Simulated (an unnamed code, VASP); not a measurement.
CdSe in VASP and in the unnamed code

```
Cd Se
1.0
     0.00000    3.06780    3.06780
     3.06780    0.00000    3.06780
     3.06780    3.06780    0.00000
Cd Se
1 1
Cartesian
  0.0000 0.0000 0.0000
  4.6017 4.6017 4.6017
```

Alike in both runs: task single point; functional HSE06; k mesh 6 × 6 × 6; no spin polarisation.

|  | VASP | unnamed code |
| --- | --- | --- |
| version | VASP 6.6.1 | unnamed code |
| potentials or method | VASP PAW PBE potentials, release 64 (Cd, Se) | plane waves, PAW |
| plane-wave cutoff (eV) | 400 | 420 |
| occupations | gaussian, width 0.01 eV | fixed |
| valence electrons in the cell | 18 | 36 |

```csv
,VASP,unnamed code,unnamed code less VASP
gap on the k mesh at the Fermi level (eV),1.48,1.48,-0.001
pressure (GPa),-0.1,0.2,+0.26
```

VASP's potentials hold 18 valence electrons a cell and the unnamed code's 36, so a difference there can come from the potentials and not from the codes. The unnamed code's warnings: stress exchange threshold loose, stress scf threshold loose.

Time and hardware:

- unnamed code: 41 s of wall time on 4 threads of an Arm Neoverse V1, started by `dft run input.yaml --threads 4 --pin off --max-ram 4608MiB --backend cpu --events-out ev --progress --plain --runs-dir out`.

Each time is that of a single run on a shared host, so it is rough. A run may also have computed things that aren't shown. The unnamed code was a development build. These times show the scale of the cost.
